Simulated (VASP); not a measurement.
# AlAu in VASP: a series of runs

AlAu is run at these levels: r2SCAN; tasks: single point, relaxation of the atoms.

Everything below comes from runs of VASP 6.6.1. Logs are shortened: lines on timing, memory, paths and dates and some standing lists are left out, and cuts for length are marked.

### 1 The cell of the first run

The typed cell holds 2 atoms: a = 3.224 Å, b = 3.224 Å, c = 3.224 Å, α = 90.00°, β = 90.00°, γ = 90.00°.

### 2 Single point, r2SCAN

File POSCAR:

```
AlAu
1.0
    3.2239420000      0.0000000000      0.0000000000
    0.0000000000      3.2239420000      0.0000000000
    0.0000000000      0.0000000000      3.2239420000
Al Au
1 1
Direct
   -0.0004957226      0.0022889563     -0.0053497737
    0.4996703774      0.5023228637      0.4948202038
```

File INCAR.step1:

```
SYSTEM = AlAu
  PREC = Accurate
  ENCUT = 520
  ISMEAR = 1
  SIGMA = 0.1
  LREAL = .False.
  LASPH = .True.
  NELM = 100
  NBANDS = 14
  GGA = PE
  ALGO = Normal
  EDIFF = 1E-4
  LWAVE = .True.
  LCHARG = .False.
```

File INCAR.step2:

```
SYSTEM = AlAu
  PREC = Accurate
  ENCUT = 520
  EDIFF = 1E-7
  ISMEAR = 1
  SIGMA = 0.1
  LREAL = .False.
  LASPH = .True.
  NELM = 100
  ALGO = Normal
  ISIF = 2
  LWAVE = .False.
  LCHARG = .False.
  METAGGA = R2SCAN
  LMIXTAU = .True.
  NBANDS = 14
  ISTART = 1
```

File KPOINTS:

```
Automatic mesh
0
Gamma
  5 5 5
  0 0 0
```

Potentials or basis: VASP PAW PBE potentials, release 64 (Al, Au).

Started as:

```console
> cat potpaw_PBE.64/Al/POTCAR potpaw_PBE.64/Au/POTCAR > POTCAR
> cp INCAR.step1 INCAR
> mpirun -np 1 vasp_std > vasp.out
> cp INCAR.step2 INCAR
> mpirun -np 1 vasp_std > vasp.out
```

OUTCAR:

```text
SYSTEM = AlAu
   PREC = Accurate
   ENCUT = 520
   EDIFF = 1E-7
   ISMEAR = 1
   LREAL = .False.
   LASPH = .True.
   NELM = 100
   ISIF = 2
   METAGGA = R2SCAN
   ISTART = 1

 ion  position               nearest neighbor table
   1  1.000  0.002  0.995-   2 2.79   2 2.79   2 2.79   2 2.79   2 2.79   2 2.79   2 2.79   2 2.79

   2  0.500  0.502  0.495-   1 2.79   1 2.79   1 2.79   1 2.79   1 2.79   1 2.79   1 2.79   1 2.79

  LATTYP: Found a simple cubic cell.
 ALAT       =     3.2239420000

  Lattice vectors:

 A1 = (   3.2239420000,   0.0000000000,   0.0000000000)
 A2 = (   0.0000000000,   3.2239420000,   0.0000000000)
 A3 = (   0.0000000000,   0.0000000000,   3.2239420000)

Analysis of symmetry for initial positions (statically):
=====================================================================
 Subroutine PRICEL returns:
 Original cell was already a primitive cell.

 Routine SETGRP: Setting up the symmetry group for a
 simple cubic supercell.

 Subroutine GETGRP returns: Found  2 space group operations
 (whereof  1 operations were pure point group operations)
 out of a pool of 48 trial point group operations.

The static configuration has the point symmetry C_1 .
 The point group associated with its full space group is C_1h.

Analysis of symmetry for dynamics (positions and initial velocities):
=====================================================================
 Subroutine PRICEL returns:
 Original cell was already a primitive cell.

 Routine SETGRP: Setting up the symmetry group for a
 simple cubic supercell.

 Subroutine GETGRP returns: Found  2 space group operations
 (whereof  1 operations were pure point group operations)
 out of a pool of 48 trial point group operations.

The dynamic configuration has the point symmetry C_1 .
 The point group associated with its full space group is C_1h.

 Subroutine INISYM returns: Found  2 space group operations
 (whereof  1 operations are pure point group operations),
 and found     1 'primitive' translations

----------------------------------------------------------------------------------------

                                     Primitive cell

  volume of cell :      33.5090

  direct lattice vectors                    reciprocal lattice vectors
     3.223942000  0.000000000  0.000000000     0.310179277  0.000000000  0.000000000
     0.000000000  3.223942000  0.000000000     0.000000000  0.310179277  0.000000000
     0.000000000  0.000000000  3.223942000     0.000000000  0.000000000  0.310179277

  length of vectors
     3.223942000  3.223942000  3.223942000     0.310179277  0.310179277  0.310179277

  position of ions in fractional coordinates (direct lattice)
     0.999504277  0.002288956  0.994650226
     0.499670377  0.502322864  0.494820204

  ion indices of the primitive-cell ions
   primitive index   ion index
                 1           1
                 2           2

----------------------------------------------------------------------------------------

 KPOINTS: Automatic mesh

Automatic generation of k-mesh.
 Grid dimensions read from file:
 generate k-points for:    5    5    5

 Generating k-lattice:

  Cartesian coordinates                     Fractional coordinates (reciprocal lattice)
     0.062035855  0.000000000  0.000000000     0.200000000  0.000000000  0.000000000
     0.000000000  0.062035855  0.000000000     0.000000000  0.200000000  0.000000000
     0.000000000  0.000000000  0.062035855     0.000000000  0.000000000  0.200000000

  Length of vectors
     0.062035855  0.062035855  0.062035855

  Shift w.r.t. Gamma in fractional coordinates (k-lattice)
     0.000000000  0.000000000  0.000000000

 Subroutine IBZKPT returns following result:
 ===========================================

 Found     39 irreducible k-points:

 Following reciprocal coordinates:
            Coordinates               Weight
  0.000000  0.000000  0.000000      1.000000
  0.200000  0.000000  0.000000      4.000000
  0.000000  0.200000  0.000000      2.000000
  0.400000  0.000000  0.000000      4.000000
  0.000000  0.400000  0.000000      2.000000
  0.200000  0.200000  0.000000      4.000000
[... 16 lines left out ...]
  0.400000  0.200000  0.200000      4.000000
  0.200000  0.400000  0.200000      2.000000
 [... further k-points ...]
   k-points           NKPTS =     39   k-points in BZ     NKDIM =     39   number of bands    NBANDS=     14
   number of dos      NEDOS =    301   number of ions     NIONS =      2
   total plane-waves  NPLWV =  13824
   dimension x,y,z NGX =    24 NGY =   24 NGZ =   24
   dimension x,y,z NGXF=    48 NGYF=   48 NGZF=   48
   ions per type =               1   1
   NGX,Y,Z   is equivalent  to a cutoff of  12.38, 12.38, 12.38 a.u.
   NGXF,Y,Z  is equivalent  to a cutoff of  24.75, 24.75, 24.75 a.u.
 SYSTEM =  AlAu
   PREC   = accura    normal or accurate (medium, high low for compatibility)
   ISTART =      1    job   : 0-new  1-cont  2-samecut
   ICHARG =      0    charge: 1-file 2-atom 10-const
   ISPIN  =      1    spin polarized calculation?
   LNONCOLLINEAR =      F non collinear calculations
   LSORBIT =      F    spin-orbit coupling
   LASPH  =      T    aspherical Exc in radial PAW
   ENCUT  =  520.0 eV  38.22 Ry    6.18 a.u.   5.99  5.99  5.99*2*pi/ulx,y,z
   NELM   =    100;   NELMIN=  2; NELMDL=  0     # of ELM steps
   EDIFF  = 0.1E-06   stopping-criterion for ELM
   LREAL  =      F    real-space projection
   EDIFFG = 0.1E-05   stopping-criterion for IOM
   NSW    =      0    number of steps for IOM
   IBRION =     -1    ionic relax: 0-MD 1-quasi-New 2-CG
   NFREE  =      0    steps in history (QN), initial steepest desc. (CG)
   ISIF   =      2    stress and relaxation
   ISYM   =      2    0-nonsym 1-usesym 2-fastsym
   POTIM  = 0.5000    time-step for ionic-motion
   TEBEG  =    0.0;   TEEND  =   0.0 temperature during run
   PSTRESS=    0.0 pullay stress
   NELECT =      14.0000    total number of electrons
   NUPDOWN=      -1.0000    fix difference up-down
   EMIN   =  10.00;   EMAX   =-10.00  energy-range for DOS
   EFERMI =   0.00;   METHOD = LEGACY
   ISMEAR =     1;   SIGMA  =   0.10  broadening in eV -4-tet -1-fermi 0-gaus
   EFERMI_NEDOS =   21; number of points for ismear=-14 and -15
   IALGO  =     38    algorithm
   IMIX   =      4    mixing-type and parameters
     AMIX     =   0.40;   BMIX     =  1.00
     AMIX_MAG =   1.60;   BMIX_MAG =  1.00
  volume/ion in A,a.u.               =      16.75       113.06
  Fermi-wavevector in a.u.,A,eV,Ry     =   1.223856  2.312752 20.379123  1.497823
  Thomas-Fermi vector in A             =   2.358952
   LORBIT       =      0    0 simple, 1 ext, 2 COOP (PROOUT), +10 PAW based schemes
   METAGGA = R2SCAN    functional components
   LHFCALC =     F    Hartree Fock is set to
   AEXX    =    0.0000 exact exchange contribution
   IVDW    =     0    specifies the selected vdW correction
   LEPSILON=     F    determine dielectric tensor
   LRPA    =     F    only Hartree local field effects (RPA)
 non-spin polarized calculation
 Methfessel and Paxton  Order N= 1 SIGMA  =   0.10
  energy-cutoff  :      520.00
  volume of cell :       33.51
 maximum number of plane-waves:       912
   NGX = 11   NGY = 11   NGZ = 11

 number of electron      14.0000000 magnetization

 Free energy of the ion-electron system (eV)
  ---------------------------------------------------
  ext. energy  EPLUGINS =         0.00000000
  ---------------------------------------------------
  free energy    TOTEN  =       -57.72950611 eV

  energy without entropy =      -57.72511098  energy(sigma->0) =      -57.72804106

 E-fermi :   9.5537     XC(G=0): -12.4409

 val. band max:        9.5281655783   @ k =   0.4000  -0.4000   0.2000
 cond. band min:       9.9841595107   @ k =  -0.2000   0.2000   0.0000
 fundamental gap:      0.4559939324
 Fermi energy:         9.5536536274

 k-point     1 :       0.0000    0.0000    0.0000
  band No.  band energies     occupation
      1      -2.4076      2.00000
      2       2.6389      2.00000
      3       2.6389      2.00000
      4       4.6106      2.00000
      5       4.6106      2.00000
      6       4.6106      2.00000
      7      12.5445      0.00000
      8      12.5445      0.00000
      9      12.5445      0.00000
     10      16.9889      0.00000
     11      17.1972      0.00000
     12      17.1972      0.00000
     13      27.1052      0.00000
     14      27.1052      0.00000

 k-point     2 :       0.2000    0.0000    0.0000
  band No.  band energies     occupation
      1      -1.7301      2.00000
      2       2.7644      2.00000
      3       2.8353      2.00000
      4       4.2502      2.00000
      5       4.2502      2.00000
      6       4.6515      2.00000
      7       9.2950      2.00156
      8      13.5505      0.00000
      9      13.5506      0.00000
     10      16.5925      0.00000
     11      17.4176      0.00000
     12      21.3044      0.00000
     13      23.2964      0.00000
     14      23.2964      0.00000

 k-point     3 :       0.0000    0.2000    0.0000
  band No.  band energies     occupation
      1      -1.7301      2.00000
      2       2.7644      2.00000
      3       2.8353      2.00000
      4       4.2502      2.00000
      5       4.2502      2.00000
      6       4.6515      2.00000
      7       9.2950      2.00156
      8      13.5506      0.00000
      9      13.5506      0.00000
     10      16.5925      0.00000
     11      17.4176      0.00000
     12      21.3044      0.00000
     13      23.2964      0.00000
     14      23.2964      0.00000
[... 324 lines left out ...]
 k-point    23 :       0.4000    0.2000    0.2000
  band No.  band energies     occupation
      1       1.0281      2.00000
      2       2.5927      2.00000
      3       3.0961      2.00000
      4       3.6082      2.00000
      5       4.0747      2.00000
      6       4.7631      2.00000
      7       7.2534      2.00000
      8      12.5486      0.00000
      9      13.0616      0.00000
     10      15.2833      0.00000
     11      16.0236      0.00000
     12      20.4945      0.00000
     13      22.2947      0.00000
     14      23.8103      0.00000

 k-point    24 :       0.2000    0.4000    0.2000
  band No.  band energies     occupation
      1       1.0281      2.00000
      2       2.5927      2.00000
      3       3.0961      2.00000
      4       3.6082      2.00000
      5       4.0747      2.00000
      6       4.7631      2.00000
      7       7.2534      2.00000
      8      12.5486      0.00000
      9      13.0616      0.00000
     10      15.2833      0.00000
     11      16.0236      0.00000
     12      20.4945      0.00000
     13      22.2947      0.00000
     14      23.8103      0.00000

 [... further k-points ...]
[... 5 lines left out ...]
  --------------------------------------------------------------------------------------
  -------------------------------------------------------------------------------------
  Total       -0.6012724     -0.6012634     -0.6012724     -0.0000032     -0.0000032      0.0000055
  in kB      -28.7488302    -28.7484013    -28.7488302     -0.0001533     -0.0001521      0.0002625
  external PRESSURE =     -28.7486873 kB  Pullay stress =       0.0000000 kB

 VOLUME and BASIS-vectors are now :
 -----------------------------------------------------------------------------
  energy-cutoff  :      520.00
  volume of cell :       33.51
      direct lattice vectors                 reciprocal lattice vectors
     3.223942000  0.000000000  0.000000000     0.310179277  0.000000000  0.000000000
     0.000000000  3.223942000  0.000000000     0.000000000  0.310179277  0.000000000
     0.000000000  0.000000000  3.223942000     0.000000000  0.000000000  0.310179277

 POSITION                                       TOTAL-FORCE (eV/Angst)
 -----------------------------------------------------------------------------------
      3.22234      0.00738      3.20669         0.000924      0.000135      0.000924
      1.61091      1.61946      1.59527        -0.000924     -0.000135     -0.000924
 -----------------------------------------------------------------------------------
    total drift:                                0.002557     -0.000150     -0.002181

  FREE ENERGIE OF THE ION-ELECTRON SYSTEM (eV)
  ---------------------------------------------------
  free  energy   TOTEN  =       -57.7295061061 eV

  energy  without entropy=      -57.7251109782  energy(sigma->0) =      -57.72804106
```

Run time: 74 s. Hardware: 1 thread of Intel Xeon 6975P-C, shared host; peak memory 0.15 GiB.

Results:

```
Free energy            : -57.7295 eV
Pressure               : -2.9 GPa
Band gap on the k mesh : zero (band 7 reaches 12.54 eV, above the bottom of band 8 at 9.12 eV)
```

Levels at points of the mesh, in eV from the Fermi level:
```
           k point  band 5  band 6  band 7  band 8  band 9  band 10
(0.00, 0.00, 0.00)   -4.94   -4.94    2.99    2.99    2.99     7.44
```

Caveat: the k points lie up to 0.39 Å⁻¹ apart; the PAW data sets were made with another functional, which shifts forces and pressure a little; spin-orbit coupling is left out, which moves the levels of the heavy elements.

### 3 Relaxation of the atoms, r2SCAN

File POSCAR:

```
AlAu
1.0
    3.2239420000      0.0000000000      0.0000000000
    0.0000000000      3.2239420000      0.0000000000
    0.0000000000      0.0000000000      3.2239420000
Al Au
1 1
Direct
   -0.0073239249      0.0015504592     -0.0119446428
    0.5064985798      0.5030613609      0.5014150730
```

File INCAR.step1:

```
SYSTEM = AlAu
PREC = Accurate
ENCUT = 520
ISMEAR = 1
SIGMA = 0.1
LREAL = .FALSE.
LASPH = .TRUE.
NELM = 80
GGA = PE
ALGO = Normal
EDIFF = 1E-4
LWAVE = .TRUE.
LCHARG = .FALSE.
```

File INCAR.step2:

```
SYSTEM = AlAu
PREC = Accurate
ENCUT = 520
EDIFF = 1E-7
ISMEAR = 1
SIGMA = 0.1
LREAL = .FALSE.
LASPH = .TRUE.
NELM = 80
ALGO = Normal
ISIF = 2
LWAVE = .FALSE.
LCHARG = .FALSE.
METAGGA = R2SCAN
LMIXTAU = .TRUE.
IBRION = 2
NSW = 80
EDIFFG = -0.01
ISTART = 1
```

File KPOINTS:

```
regular mesh
0
G
  5 5 5
  0 0 0
```

Potentials or basis: VASP PAW PBE potentials, release 64 (Al, Au).

Started as:

```console
> cat potpaw_PBE.64/Al/POTCAR potpaw_PBE.64/Au/POTCAR > POTCAR
> cp INCAR.step1 INCAR
> mpirun -np 1 vasp_std > vasp.out
> cp INCAR.step2 INCAR
> mpirun -np 1 vasp_std > vasp.out
```

Run time: 5.9 min. Hardware: 1 thread of Intel Xeon 6975P-C, shared host; peak memory 0.16 GiB.

It converged, with:

| Quantity | Value |
| --- | --- |
| Free energy | -57.7295 eV |
| Energy gained by relaxing | 1.6 meV/atom |
| Ionic steps | 5 |
| Pressure after relaxing | -2.9 GPa |
| Band gap on the k mesh | zero (band 7 reaches 12.54 eV, above the bottom of band 8 at 9.12 eV) |

Step by step:
| step | energy change (eV) | largest force (eV/Å) | pressure (GPa) |
| --- | --- | --- | --- |
| 1 | 0.0000 | 0.1016 | -2.73 |
| 2 | -0.0009 | 0.0855 | -2.78 |
| 3 | -0.0027 | 0.0371 | -2.86 |
| 4 | -0.0021 | 0.0577 | -2.83 |
| 5 | -0.0031 | 0.0003 | -2.88 |

Final structure:
```
Al Au
1.0
     3.22394    0.00000    0.00000
     0.00000    3.22394    0.00000
     0.00000    0.00000    3.22394
Al Au
1 1
Direct
  0.99960 0.00232 0.99474
  0.49958 0.50229 0.49473
```

Levels at points of the mesh, in eV from the Fermi level:
```
           k point  band 5  band 6  band 7  band 8  band 9  band 10
(0.00, 0.00, 0.00)   -4.94   -4.94    2.99    2.99    2.99     7.44
```

Caveat: the k points lie up to 0.39 Å⁻¹ apart; the PAW data sets were made with another functional, which shifts forces and pressure a little; spin-orbit coupling is left out, which moves the levels of the heavy elements.
